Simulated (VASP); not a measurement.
MgSe (k07), 2 atoms in the cell. It takes space group F-43m (No. 216, cubic). The conventional cell has a = 5.937 Å, b = 5.937 Å, c = 5.937 Å, α = 90.00°, β = 90.00°, γ = 90.00°. Mg (site symmetry -43m) has 4 Se at 2.57 Å within 3.4 Å. Se (site symmetry -43m) has 4 Mg at 2.57 Å within 3.4 Å. 

```yaml
Program: VASP 6.6.1
Task: single point
Functional: PBEsol
Potentials_or_basis: VASP PAW PBE potentials, release 64 (Mg, Se)
Cutoff: 600 eV
k_mesh: 8 × 8 × 8
Occupations: gaussian, width 0.01 eV
Spin: no spin polarisation
Dipole_correction: no
Further_INCAR_settings: ALGO = Normal; EDIFF = 1e-06; NBANDS = 11
```

Potentials or basis: VASP PAW PBE potentials, release 64 (Mg, Se).

Run with:

```console
$ cat potpaw_PBE.64/Mg/POTCAR potpaw_PBE.64/Se/POTCAR > POTCAR
$ mpirun -np 1 vasp_std > vasp.out
```

Hardware: 1 thread of Intel Xeon 8259CL (shared host).

Estimate the wall time of this run.

It took 45 s on 1 thread of Intel Xeon 8259CL, on a shared host, peak memory 0.21 GiB. Counts: scf iterations 12, k points 29.
